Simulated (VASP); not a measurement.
# Fe2SiF4 (Fd-3m) in VASP: single point with r2SCAN

Aim: the single point of Fe2SiF4 with r2SCAN.

Program: VASP 6.6.1. These are calculated values, not measurements. Logs are shortened: lines on timing, memory, paths and dates and some standing lists are left out, and cuts for length are marked.

## Step 1: The cell of the first run

The structure is cubic, space group Fd-3m (No. 227). The conventional cell has a = 8.527 Å, b = 8.527 Å, c = 8.527 Å, α = 90.00°, β = 90.00°, γ = 90.00°. Fe (site symmetry -3m) has 6 F at 2.19 Å within 2.9 Å. Within 2.3 Å of Si (site symmetry -43m) lie 4 F at 1.74 Å. Within 2.3 Å of F (site symmetry 3m) lie 1 Si at 1.74 Å and 3 Fe at 2.19 Å.

## Step 2: Single point, r2SCAN

POSCAR

```
Fe2SiF4
1.0
    0.0000000000      4.2632777200      4.2632777200
    4.2632777200      0.0000000000      4.2632777200
    4.2632777200      4.2632777200      0.0000000000
Fe Si F
4 2 8
Direct
    0.6250000000      0.6250000000      0.6250000000
    0.1250000000      0.6250000000      0.6250000000
    0.6250000000      0.6250000000      0.1250000000
    0.6250000000      0.1250000000      0.6250000000
    0.0000000000      0.0000000000      0.0000000000
    0.2500000000      0.2500000000      0.2500000000
    0.3680000000      0.3680000000      0.3680000000
    0.3540000000      0.8820000000      0.8820000000
    0.3680000000      0.3680000000      0.8960000000
    0.8820000000      0.3540000000      0.8820000000
    0.8960000000      0.3680000000      0.3680000000
    0.8820000000      0.8820000000      0.8820000000
    0.3680000000      0.8960000000      0.3680000000
    0.8820000000      0.8820000000      0.3540000000
```

INCAR.step1

```
SYSTEM = Fe2SiF4
PREC = Accurate ; ENCUT = 520
ISMEAR = -1 ; SIGMA = 0.1
LREAL = .FALSE. ; LASPH = .TRUE.
NELM = 100 ; NBANDS = 61
GGA = PE ; ALGO = Normal
EDIFF = 1E-4 ; LWAVE = .TRUE.
LCHARG = .FALSE.
```

INCAR.step2

```
SYSTEM = Fe2SiF4
PREC = Accurate ; ENCUT = 520
EDIFF = 1E-7 ; ISMEAR = -1
SIGMA = 0.1 ; LREAL = .FALSE.
LASPH = .TRUE. ; NELM = 100
ALGO = Normal ; ISIF = 2
LWAVE = .FALSE. ; LCHARG = .TRUE.
METAGGA = R2SCAN ; LMIXTAU = .TRUE.
LELF = .TRUE. ; LVHAR = .TRUE.
NBANDS = 61 ; ISTART = 1
```

KPOINTS

```
regular mesh
0
G
  7 7 7
  0 0 0
```

Potentials or basis: VASP PAW PBE potentials, release 64 (Fe, Si, F).

On the command line:

```console
cat potpaw_PBE.64/Fe/POTCAR potpaw_PBE.64/Si/POTCAR potpaw_PBE.64/F/POTCAR > POTCAR
cp INCAR.step1 INCAR
mpirun -np 1 vasp_std > vasp.out
cp INCAR.step2 INCAR
mpirun -np 1 vasp_std > vasp.out
```

OUTCAR:

```text
SYSTEM = Fe2SiF4
   PREC = Accurate
   ENCUT = 520
   EDIFF = 1E-7
   ISMEAR = -1
   LREAL = .FALSE.
   LASPH = .TRUE.
   NELM = 100
   ISIF = 2
   METAGGA = R2SCAN
   ISTART = 1

 ion  position               nearest neighbor table
   1  0.625  0.625  0.625-   8 2.19   9 2.19  10 2.19  11 2.19  13 2.19  14 2.19   2 3.01   3 3.01
                             4 3.01   3 3.01   4 3.01   2 3.01
   2  0.125  0.625  0.625-   7 2.19  12 2.19  10 2.19   9 2.19  13 2.19  14 2.19   1 3.01   3 3.01
                             4 3.01   1 3.01   3 3.01   4 3.01
   3  0.625  0.625  0.125-   7 2.19  12 2.19  10 2.19  11 2.19   8 2.19  13 2.19   1 3.01   1 3.01
                             2 3.01   4 3.01   4 3.01   2 3.01
   4  0.625  0.125  0.625-   7 2.19  12 2.19   9 2.19  11 2.19   8 2.19  14 2.19   1 3.01   3 3.01
                             1 3.01   2 3.01   3 3.01   2 3.01
   5  0.000  0.000  0.000-   8 1.74  10 1.74  14 1.74  12 1.74
   6  0.250  0.250  0.250-   9 1.74  11 1.74  13 1.74   7 1.74
   7  0.368  0.368  0.368-   6 1.74   3 2.19   4 2.19   2 2.19
   8  0.354  0.882  0.882-   5 1.74   1 2.19   4 2.19   3 2.19
   9  0.368  0.368  0.896-   6 1.74   1 2.19   4 2.19   2 2.19
  10  0.882  0.354  0.882-   5 1.74   1 2.19   3 2.19   2 2.19
  11  0.896  0.368  0.368-   6 1.74   1 2.19   4 2.19   3 2.19
  12  0.882  0.882  0.882-   5 1.74   3 2.19   4 2.19   2 2.19
  13  0.368  0.896  0.368-   6 1.74   1 2.19   3 2.19   2 2.19
  14  0.882  0.882  0.354-   5 1.74   1 2.19   4 2.19   2 2.19

  LATTYP: Found a face centered cubic cell.
 ALAT       =     8.5265554400

  Lattice vectors:

 A1 = (   0.0000000000,   4.2632777200,   4.2632777200)
 A2 = (   4.2632777200,   0.0000000000,   4.2632777200)
 A3 = (   4.2632777200,   4.2632777200,   0.0000000000)

Analysis of symmetry for initial positions (statically):
=====================================================================
 Subroutine PRICEL returns:
 Original cell was already a primitive cell.

 Routine SETGRP: Setting up the symmetry group for a
 face centered cubic supercell.

 Subroutine GETGRP returns: Found 48 space group operations
 (whereof 24 operations were pure point group operations)
 out of a pool of 48 trial point group operations.

The static configuration has the point symmetry T_d .
 The point group associated with its full space group is O_h .

Analysis of symmetry for dynamics (positions and initial velocities):
=====================================================================
 Subroutine PRICEL returns:
 Original cell was already a primitive cell.
[... 144 lines left out ...]
   EFERMI_NEDOS =   21; number of points for ismear=-14 and -15
   IALGO  =     38    algorithm
   IMIX   =      4    mixing-type and parameters
     AMIX     =   0.40;   BMIX     =  1.00
     AMIX_MAG =   1.60;   BMIX_MAG =  1.00
  volume/ion in A,a.u.               =      11.07        74.70
  Fermi-wavevector in a.u.,A,eV,Ry     =   1.395549  2.637204 26.498105  1.947556
  Thomas-Fermi vector in A             =   2.518990
   LORBIT       =      0    0 simple, 1 ext, 2 COOP (PROOUT), +10 PAW based schemes
   METAGGA = R2SCAN    functional components
   LHFCALC =     F    Hartree Fock is set to
   AEXX    =    0.0000 exact exchange contribution
   IVDW    =     0    specifies the selected vdW correction
   LEPSILON=     F    determine dielectric tensor
   LRPA    =     F    only Hartree local field effects (RPA)
 non-spin polarized calculation
  energy-cutoff  :      520.00
  volume of cell :      154.97
 maximum number of plane-waves:      4279
 NGX is ok and might be reduce to    48
   NGX = 23   NGY = 23   NGZ = 23

 number of electron      95.9999958 magnetization

 Free energy of the ion-electron system (eV)
  ---------------------------------------------------
  ext. energy  EPLUGINS =         0.00000000
  ---------------------------------------------------
  free energy    TOTEN  =      -103.79152024 eV

  energy without entropy =     -103.20753883  energy(sigma->0) =     -103.49952954

 E-fermi :   7.0655     XC(G=0): -11.5472

 val. band max:        7.0643982965   @ k =  -0.1429   0.1429   0.0000
 cond. band min:       7.0711399508   @ k =   0.4286   0.2857   0.1429
 fundamental gap:      0.0067416543
 Fermi energy:         7.0655264193

 k-point     1 :       0.0000    0.0000    0.0000
  band No.  band energies     occupation
      1     -23.7072      2.00000
      2     -23.3291      2.00000
      3     -23.0989      2.00000
      4     -23.0989      2.00000
      5     -23.0989      2.00000
      6     -23.0335      2.00000
[... 1249 lines left out ...]
     59      10.2755      0.00000
     60      10.5632      0.00000
 [bands above 60 left out]

------------------------ aborting loop because EDIFF is reached ----------------------------------------

  FORCE on cell =-STRESS in cart. coord.  units (eV):
  Direction    XX          YY          ZZ          XY          YZ          ZX
  --------------------------------------------------------------------------------------
  -------------------------------------------------------------------------------------
  Total       15.4197508     15.4197508     15.4197508      0.0000000      0.0000000      0.0000000
  in kB      159.4142236    159.4142236    159.4142236      0.0000000      0.0000000      0.0000000
  external PRESSURE =     159.4142236 kB  Pullay stress =       0.0000000 kB

 VOLUME and BASIS-vectors are now :
 -----------------------------------------------------------------------------
  energy-cutoff  :      520.00
  volume of cell :      154.97
      direct lattice vectors                 reciprocal lattice vectors
     0.000000000  4.263277720  4.263277720    -0.117280654  0.117280654  0.117280654
     4.263277720  0.000000000  4.263277720     0.117280654 -0.117280654  0.117280654
     4.263277720  4.263277720  0.000000000     0.117280654  0.117280654 -0.117280654

 POSITION                                       TOTAL-FORCE (eV/Angst)
 -----------------------------------------------------------------------------------
      5.32910      5.32910      5.32910        -0.000000     -0.000000     -0.000000
      5.32910      3.19746      3.19746        -0.000000     -0.000000     -0.000000
      3.19746      3.19746      5.32910        -0.000000     -0.000000     -0.000000
      3.19746      5.32910      3.19746        -0.000000     -0.000000     -0.000000
      0.00000      0.00000      0.00000        -0.000000     -0.000000     -0.000000
      2.13164      2.13164      2.13164        -0.000000     -0.000000     -0.000000
      3.13777      3.13777      3.13777         0.767595      0.767595      0.767595
      7.52042      5.26941      5.26941        -0.767595      0.767595      0.767595
      5.38878      5.38878      3.13777        -0.767595     -0.767595      0.767595
      5.26941      7.52042      5.26941         0.767595     -0.767595      0.767595
      3.13777      5.38878      5.38878         0.767595     -0.767595     -0.767595
      7.52042      7.52042      7.52042        -0.767595     -0.767595     -0.767595
      5.38878      3.13777      5.38878        -0.767595      0.767595     -0.767595
      5.26941      5.26941      7.52042         0.767595      0.767595     -0.767595
 -----------------------------------------------------------------------------------
    total drift:                                0.000000      0.000000      0.000000

  FREE ENERGIE OF THE ION-ELECTRON SYSTEM (eV)
  ---------------------------------------------------
  free  energy   TOTEN  =      -103.7915202422 eV

  energy  without entropy=     -103.2075388348  energy(sigma->0) =     -103.49952954
```

OUTCAR.step1:

```text
SYSTEM = Fe2SiF4
   PREC = Accurate
   ENCUT = 520
   ISMEAR = -1
   LREAL = .FALSE.
   LASPH = .TRUE.
[... 1528 lines left out ...]
      7.52042      7.52042      7.52042        -0.314929     -0.314929     -0.314929
      5.38878      3.13777      5.38878        -0.314929      0.314929     -0.314929
      5.26941      5.26941      7.52042         0.314929      0.314929     -0.314929
 -----------------------------------------------------------------------------------
    total drift:                                0.000000      0.000000      0.000000

  FREE ENERGIE OF THE ION-ELECTRON SYSTEM (eV)
  ---------------------------------------------------
  free  energy   TOTEN  =       -61.9191647953 eV

  energy  without entropy=      -60.7129421269  energy(sigma->0) =      -61.31605346
```

OSZICAR.step1:

```text
N       E                     dE             d eps       ncg     rms          rms(c)
DAV:   1     0.131920906860E+04    0.13192E+04   -0.44120E+04  2440   0.175E+03
DAV:   2     0.150762407729E+03   -0.11684E+04   -0.10814E+04  2536   0.486E+02
DAV:   3    -0.530926384190E+02   -0.20386E+03   -0.19312E+03  2936   0.231E+02
DAV:   4    -0.650048867729E+02   -0.11912E+02   -0.11445E+02  3160   0.571E+01
DAV:   5    -0.654263532772E+02   -0.42147E+00   -0.41953E+00  3112   0.102E+01    0.175E+01
DAV:   6    -0.631052306478E+02    0.23211E+01   -0.21262E+01  3696   0.285E+01    0.146E+01
DAV:   7    -0.623747778116E+02    0.73045E+00   -0.11603E+01  3872   0.240E+01    0.845E+00
DAV:   8    -0.619256185471E+02    0.44916E+00   -0.24088E+00  3704   0.108E+01    0.415E+00
DAV:   9    -0.619196819844E+02    0.59366E-02   -0.16992E-01  3720   0.294E+00    0.140E+00
DAV:  10    -0.619166342231E+02    0.30478E-02   -0.33465E-02  3027   0.114E+00    0.526E-01
DAV:  11    -0.619187710641E+02   -0.21368E-02   -0.26905E-03  3016   0.296E-01    0.298E-01
DAV:  12    -0.619192103261E+02   -0.43926E-03   -0.82693E-04  2582   0.129E-01    0.570E-02
DAV:  13    -0.619191647953E+02    0.45531E-04   -0.84752E-05  1547   0.765E-02
   1 F= -.61919165E+02 E0= -.61316053E+02  d E =-.120622E+01
```

Wall time 18 min (1 thread of AMD EPYC 7R13 (Zen 3), shared host); peak memory 0.42 GiB.

What came out:

- Free energy: -103.7915 eV
- Pressure: 15.9 GPa
- Largest force: 1.330 eV/Å
- Band gap on the k mesh: zero (band 48 reaches 7.17 eV, above the bottom of band 49 at 7.08 eV)

Forces in eV/Å, atoms in the order of the input:
```
Fe   0.000  0.000  0.000
Fe   0.000  0.000  0.000
Fe   0.000  0.000  0.000
Fe   0.000  0.000  0.000
Si   0.000  0.000  0.000
Si   0.000  0.000  0.000
F    0.768  0.768  0.768
F   -0.768  0.768  0.768
F   -0.768 -0.768  0.768
F    0.768 -0.768  0.768
F    0.768 -0.768 -0.768
F   -0.768 -0.768 -0.768
F   -0.768  0.768 -0.768
F    0.768  0.768 -0.768
```

Caveat: the PAW data sets were made with another functional, which shifts forces and pressure a little; the run has no spin polarisation; semilocal functionals often make such compounds metallic where correlation or magnetic order opens a gap, which also shifts bond lengths.
